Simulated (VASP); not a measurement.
# Li2S in VASP: notebook

Runs on Li2S. Level: PBE. Tasks: single point.

Program: VASP 6.6.1. These are calculated values, not measurements. Logs are shortened: lines on timing, memory, paths and dates and some standing lists are left out, and cuts for length are marked.

### 1 The cell of the first run

It takes space group Fm-3m (No. 225, cubic). Conventional cell: a = 5.689 Å, b = 5.689 Å, c = 5.689 Å, α = 90.00°, β = 90.00°, γ = 90.00°. Li (site symmetry -43m) has 4 S at 2.46 Å and 6 Li at 2.84 Å within 3.3 Å. Within 3.3 Å of S (site symmetry m-3m) lie 8 Li at 2.46 Å.

### 2 Single point, PBE

Contents of INCAR:

```
ALGO     = Normal         # electronic algorithm
EDIFF    = 1E-6           # SCF threshold, eV
ENCUT    = 750            # plane-wave cutoff, eV
GGA      = PE             # functional
GGA_COMPAT= F            
ISIF     = 2              # what is computed and relaxed
ISMEAR   = 0              # smearing method
LASPH    = T              # aspherical terms in the spheres
LCHARG   = F              # write CHGCAR
LREAL    = F              # projectors in reciprocal space
LWAVE    = F              # write WAVECAR
NBANDS   = 13             # bands
NELM     = 120            # most SCF steps
PREC     = Accurate       # precision mode
SIGMA    = 0.01           # smearing width, eV
```

Contents of KPOINTS:

```
k-points
0
Gamma
  6 6 6
```

Contents of POSCAR:

```
Li2S
1.0
    0.0000000000      2.8445000000      2.8445000000
    2.8445000000      0.0000000000      2.8445000000
    2.8445000000      2.8445000000      0.0000000000
Li S
2 1
Direct
    0.2500000000      0.2500000000      0.2500000000
    0.7500000000      0.7500000000      0.7500000000
    0.0000000000      0.0000000000      0.0000000000
```

Potentials or basis: VASP PAW PBE potentials, release 64 (Li_sv, S).

Command:

```
$ cat potpaw_PBE.64/Li_sv/POTCAR potpaw_PBE.64/S/POTCAR > POTCAR
$ mpirun -np 1 vasp_std > vasp.out
```

OUTCAR:

```text
EDIFF = 1E-6
   ENCUT = 750
   GGA = PE
   ISIF = 2
   ISMEAR = 0
   LASPH = T
   LREAL = F
   NELM = 120
   PREC = Accurate

 ion  position               nearest neighbor table
   1  0.250  0.250  0.250-   3 2.46   3 2.46   3 2.46   3 2.46
   2  0.750  0.750  0.750-   3 2.46   3 2.46   3 2.46   3 2.46
   3  0.000  0.000  0.000-   2 2.46   2 2.46   2 2.46   1 2.46   2 2.46   1 2.46   1 2.46   1 2.46

  LATTYP: Found a face centered cubic cell.
 ALAT       =     5.6890000000

  Lattice vectors:

 A1 = (   0.0000000000,   2.8445000000,   2.8445000000)
 A2 = (   2.8445000000,   0.0000000000,   2.8445000000)
 A3 = (   2.8445000000,   2.8445000000,   0.0000000000)

Analysis of symmetry for initial positions (statically):
=====================================================================
 Subroutine PRICEL returns:
 Original cell was already a primitive cell.

 Routine SETGRP: Setting up the symmetry group for a
 face centered cubic supercell.

 Subroutine GETGRP returns: Found 48 space group operations
 (whereof 48 operations were pure point group operations)
 out of a pool of 48 trial point group operations.

The static configuration has the point symmetry O_h .

Analysis of symmetry for dynamics (positions and initial velocities):
=====================================================================
 Subroutine PRICEL returns:
 Original cell was already a primitive cell.

 Routine SETGRP: Setting up the symmetry group for a
 face centered cubic supercell.

 Subroutine GETGRP returns: Found 48 space group operations
 (whereof 48 operations were pure point group operations)
 out of a pool of 48 trial point group operations.

The dynamic configuration has the point symmetry O_h .

 Subroutine INISYM returns: Found 48 space group operations
 (whereof 48 operations are pure point group operations),
 and found     1 'primitive' translations

----------------------------------------------------------------------------------------

                                     Primitive cell

  volume of cell :      46.0307

  direct lattice vectors                    reciprocal lattice vectors
     0.000000000  2.844500000  2.844500000    -0.175777817  0.175777817  0.175777817
     2.844500000  0.000000000  2.844500000     0.175777817 -0.175777817  0.175777817
     2.844500000  2.844500000  0.000000000     0.175777817  0.175777817 -0.175777817

  length of vectors
     4.022730478  4.022730478  4.022730478     0.304456110  0.304456110  0.304456110

  position of ions in fractional coordinates (direct lattice)
     0.250000000  0.250000000  0.250000000
     0.750000000  0.750000000  0.750000000
     0.000000000  0.000000000  0.000000000

  ion indices of the primitive-cell ions
   primitive index   ion index
                 1           1
                 2           2
                 3           3

----------------------------------------------------------------------------------------

 KPOINTS: k-points

Automatic generation of k-mesh.
 Grid dimensions read from file:
 generate k-points for:    6    6    6

 Generating k-lattice:

  Cartesian coordinates                     Fractional coordinates (reciprocal lattice)
    -0.029296303  0.029296303  0.029296303     0.166666667  0.000000000  0.000000000
     0.029296303 -0.029296303  0.029296303     0.000000000  0.166666667  0.000000000
     0.029296303  0.029296303 -0.029296303     0.000000000  0.000000000  0.166666667

  Length of vectors
     0.050742685  0.050742685  0.050742685

  Shift w.r.t. Gamma in fractional coordinates (k-lattice)
     0.000000000  0.000000000  0.000000000

 Subroutine IBZKPT returns following result:
 ===========================================

 Found     16 irreducible k-points:

 Following reciprocal coordinates:
            Coordinates               Weight
  0.000000  0.000000  0.000000      1.000000
  0.166667  0.000000  0.000000      8.000000
  0.333333  0.000000  0.000000      8.000000
  0.500000  0.000000  0.000000      4.000000
  0.166667  0.166667  0.000000      6.000000
  0.333333  0.166667  0.000000     24.000000
[... 8 lines left out ...]
 -0.333333  0.333333  0.166667     24.000000
 -0.333333  0.500000  0.166667     12.000000
   k-points           NKPTS =     16   k-points in BZ     NKDIM =     16   number of bands    NBANDS=     13
   number of dos      NEDOS =    301   number of ions     NIONS =      3
   total plane-waves  NPLWV =  46656
   dimension x,y,z NGX =    36 NGY =   36 NGZ =   36
   dimension x,y,z NGXF=    72 NGYF=   72 NGZF=   72
   ions per type =               2   1
   NGX,Y,Z   is equivalent  to a cutoff of  14.88, 14.88, 14.88 a.u.
   NGXF,Y,Z  is equivalent  to a cutoff of  29.76, 29.76, 29.76 a.u.
 SYSTEM =  unknown system
   PREC   = accura    normal or accurate (medium, high low for compatibility)
   ISTART =      0    job   : 0-new  1-cont  2-samecut
   ICHARG =      2    charge: 1-file 2-atom 10-const
   ISPIN  =      1    spin polarized calculation?
   LNONCOLLINEAR =      F non collinear calculations
   LSORBIT =      F    spin-orbit coupling
   LASPH  =      T    aspherical Exc in radial PAW
   ENCUT  =  750.0 eV  55.12 Ry    7.42 a.u.   8.98  8.98  8.98*2*pi/ulx,y,z
   NELM   =    120;   NELMIN=  2; NELMDL= -5     # of ELM steps
   EDIFF  = 0.1E-05   stopping-criterion for ELM
   LREAL  =      F    real-space projection
   EDIFFG = 0.1E-04   stopping-criterion for IOM
   NSW    =      0    number of steps for IOM
   IBRION =     -1    ionic relax: 0-MD 1-quasi-New 2-CG
   NFREE  =      0    steps in history (QN), initial steepest desc. (CG)
   ISIF   =      2    stress and relaxation
   ISYM   =      2    0-nonsym 1-usesym 2-fastsym
   POTIM  = 0.5000    time-step for ionic-motion
   TEBEG  =    0.0;   TEEND  =   0.0 temperature during run
   PSTRESS=    0.0 pullay stress
   NELECT =      12.0000    total number of electrons
   NUPDOWN=      -1.0000    fix difference up-down
   EMIN   =  10.00;   EMAX   =-10.00  energy-range for DOS
   EFERMI =   0.00;   METHOD = LEGACY
   ISMEAR =     0;   SIGMA  =   0.01  broadening in eV -4-tet -1-fermi 0-gaus
   EFERMI_NEDOS =   21; number of points for ismear=-14 and -15
   IALGO  =     38    algorithm
   IMIX   =      4    mixing-type and parameters
     AMIX     =   0.40;   BMIX     =  1.00
     AMIX_MAG =   1.60;   BMIX_MAG =  1.00
  volume/ion in A,a.u.               =      15.34       103.54
  Fermi-wavevector in a.u.,A,eV,Ry     =   1.045810  1.976294 14.880934  1.093718
  Thomas-Fermi vector in A             =   2.180621
   LORBIT       =      0    0 simple, 1 ext, 2 COOP (PROOUT), +10 PAW based schemes
   GGA     = PE    functional components
   LHFCALC =     F    Hartree Fock is set to
   AEXX    =    0.0000 exact exchange contribution
   IVDW    =     0    specifies the selected vdW correction
   LEPSILON=     F    determine dielectric tensor
   LRPA    =     F    only Hartree local field effects (RPA)
 non-spin polarized calculation
 Gauss-broadening in eV      SIGMA  =   0.01
  energy-cutoff  :      750.00
  volume of cell :       46.03
 maximum number of plane-waves:      2168
   NGX = 17   NGY = 17   NGZ = 17

 number of electron      11.9999998 magnetization

 Free energy of the ion-electron system (eV)
  ---------------------------------------------------
  ext. energy  EPLUGINS =         0.00000000
  ---------------------------------------------------
  free energy    TOTEN  =       -11.99445758 eV

  energy without entropy =      -11.99445758  energy(sigma->0) =      -11.99445758

 E-fermi :   1.5528     XC(G=0):  -8.5255

 val. band max:        1.4919365500   @ k =   0.0000   0.0000   0.0000
 cond. band min:       4.8789472834   @ k =   0.5000   0.5000   0.0000
 fundamental gap:      3.3870107334
 Fermi energy:         1.5528228390

 k-point     1 :       0.0000    0.0000    0.0000
  band No.  band energies     occupation
      1     -42.6704      2.00000
      2     -42.6271      2.00000
      3      -9.5454      2.00000
      4       1.4919      2.00000
      5       1.4919      2.00000
      6       1.4919      2.00000
      7       5.7857      0.00000
      8       7.7245      0.00000
      9       7.7245      0.00000
     10       7.7245      0.00000
     11      12.6841      0.00000
     12      12.6841      0.00000
     13      13.9441      0.00000

 k-point     2 :       0.1667    0.0000    0.0000
  band No.  band energies     occupation
      1     -42.6673      2.00000
      2     -42.6298      2.00000
      3      -9.4467      2.00000
      4       0.5353      2.00000
      5       1.3445      2.00000
      6       1.3445      2.00000
      7       6.4475      0.00000
      8       8.0994      0.00000
      9       8.0994      0.00000
     10       8.3334      0.00000
     11      11.4530      0.00000
     12      11.4530      0.00000
     13      14.2057      0.00000

 k-point     3 :       0.3333    0.0000    0.0000
  band No.  band energies     occupation
      1     -42.6590      2.00000
      2     -42.6373      2.00000
      3      -9.2293      2.00000
      4      -0.8324      2.00000
      5       1.0919      2.00000
      6       1.0919      2.00000
      7       7.2550      0.00000
      8       8.2501      0.00000
      9       8.2501      0.00000
     10       9.4616      0.00000
     11      11.9345      0.00000
     12      11.9345      0.00000
     13      14.9087      0.00000
[... 177 lines left out ...]
 k-point    15 :      -0.3333    0.3333    0.1667
  band No.  band energies     occupation
      1     -42.6477      2.00000
      2     -42.6477      2.00000
      3      -9.0055      2.00000
      4      -0.8775      2.00000
      5      -0.0639      2.00000
      6       0.3108      2.00000
      7       7.1469      0.00000
      8       8.4124      0.00000
      9      10.5006      0.00000
     10      10.9911      0.00000
     11      11.2695      0.00000
     12      13.2610      0.00000
     13      14.8397      0.00000

 k-point    16 :      -0.3333    0.5000    0.1667
  band No.  band energies     occupation
      1     -42.6513      2.00000
      2     -42.6441      2.00000
      3      -8.9725      2.00000
      4      -0.5198      2.00000
      5      -0.1990      2.00000
      6      -0.1492      2.00000
      7       6.1739      0.00000
      8       9.4390      0.00000
      9       9.8693      0.00000
     10      11.5798      0.00000
     11      13.0074      0.00000
     12      13.9321      0.00000
     13      14.1157      0.00000

------------------------ aborting loop because EDIFF is reached ----------------------------------------

  FORCE on cell =-STRESS in cart. coord.  units (eV):
  Direction    XX          YY          ZZ          XY          YZ          ZX
  --------------------------------------------------------------------------------------
  -------------------------------------------------------------------------------------
  Total        0.0682563      0.0682563      0.0682563      0.0000000      0.0000000      0.0000000
  in kB        2.3757762      2.3757762      2.3757762      0.0000000      0.0000000      0.0000000
  external PRESSURE =       2.3757762 kB  Pullay stress =       0.0000000 kB

 VOLUME and BASIS-vectors are now :
 -----------------------------------------------------------------------------
  energy-cutoff  :      750.00
  volume of cell :       46.03
      direct lattice vectors                 reciprocal lattice vectors
     0.000000000  2.844500000  2.844500000    -0.175777817  0.175777817  0.175777817
     2.844500000  0.000000000  2.844500000     0.175777817 -0.175777817  0.175777817
     2.844500000  2.844500000  0.000000000     0.175777817  0.175777817 -0.175777817

 POSITION                                       TOTAL-FORCE (eV/Angst)
 -----------------------------------------------------------------------------------
      1.42225      1.42225      1.42225         0.000000     -0.000000     -0.000000
      4.26675      4.26675      4.26675        -0.000000     -0.000000      0.000000
      0.00000      0.00000      0.00000         0.000000      0.000000      0.000000
 -----------------------------------------------------------------------------------
    total drift:                                0.000000      0.000000      0.000000

  FREE ENERGIE OF THE ION-ELECTRON SYSTEM (eV)
  ---------------------------------------------------
  free  energy   TOTEN  =       -11.9944575759 eV

  energy  without entropy=      -11.9944575759  energy(sigma->0) =      -11.99445758
```

Run time: 15 s. Hardware: 1 thread of Intel Xeon Platinum 8375C at 2.90GHz (Ice Lake), shared host; peak memory 0.19 GiB.

Results:

```yaml
Free_energy: -11.9945 eV
Pressure: 0.2 GPa
Band_gap_on_the_k_mesh: 3.39 eV, indirect (least direct gap 4.29 eV)
```

Levels at points of the mesh, in eV from the valence-band top:
| k point | band 4 | band 5 | band 6 | band 7 | band 8 | band 9 |
| --- | --- | --- | --- | --- | --- | --- |
| (0.00, 0.00, 0.00) | 0.00 | 0.00 | 0.00 | 4.29 | 6.23 | 6.23 |
| (0.50, 0.00, 0.00) | -2.89 | -0.51 | -0.51 | 6.13 | 6.58 | 6.58 |
| (0.50, 0.50, 0.00) | -2.18 | -1.43 | -1.43 | 3.39 | 7.10 | 11.13 |

A k mesh can miss the band edges.

### 3 Single point, PBE

Contents of INCAR:

```
SYSTEM = Li2S
  PREC = Accurate
  ENCUT = 750
  EDIFF = 1E-6
  ISMEAR = 0
  SIGMA = 0.01
  LREAL = .FALSE.
  LASPH = .TRUE.
  NELM = 120
  ALGO = Normal
  ISIF = 2
  LWAVE = .FALSE.
  LCHARG = .FALSE.
  GGA = PE
  NBANDS = 13
  GGA_COMPAT = .FALSE.
```

Contents of KPOINTS:

```
regular mesh
0
G
  6 6 6
  0 0 0
```

Edit POSCAR of step 2 so:

```diff
@@ -8,3 +8,3 @@
 Direct
-    0.2500000000      0.2500000000      0.2500000000
+    0.2517577782      0.2517577782      0.2482422218
     0.7500000000      0.7500000000      0.7500000000
```

Potentials or basis: VASP PAW PBE potentials, release 64 (Li_sv, S).

Command:

```
$ cat potpaw_PBE.64/Li_sv/POTCAR potpaw_PBE.64/S/POTCAR > POTCAR
$ mpirun -np 1 vasp_std > vasp.out
```

Wall time 32 s (1 thread of Intel Xeon Platinum 8375C at 2.90GHz (Ice Lake), shared host); peak memory 0.21 GiB.

Results (log left out):

```yaml
Free_energy: -11.9943 eV
Pressure: 0.2 GPa
Largest_force: 0.028 eV/Å
Band_gap_on_the_k_mesh: 3.38 eV, indirect (least direct gap 4.29 eV)
```

Forces in eV/Å, atoms in the order of the input:
```
Li   0.000  0.000 -0.028
Li   0.000  0.000  0.009
S    0.000  0.000  0.019
```

Levels at points of the mesh, in eV from the valence-band top:
```tsv
k point	band 4	band 5	band 6	band 7	band 8	band 9
(0.00, 0.00, 0.00)	-0.02	-0.01	0.00	4.29	6.22	6.22
(0.50, 0.00, 0.00)	-2.90	-0.52	-0.51	6.12	6.57	6.59
(0.00, 0.00, 0.50)	-2.90	-0.53	-0.51	6.12	6.55	6.57
(0.50, 0.50, 0.00)	-2.18	-1.44	-1.43	3.38	7.09	11.11
(0.00, 0.50, 0.50)	-2.18	-1.44	-1.44	3.38	7.09	11.12
```

A k mesh can miss the band edges.
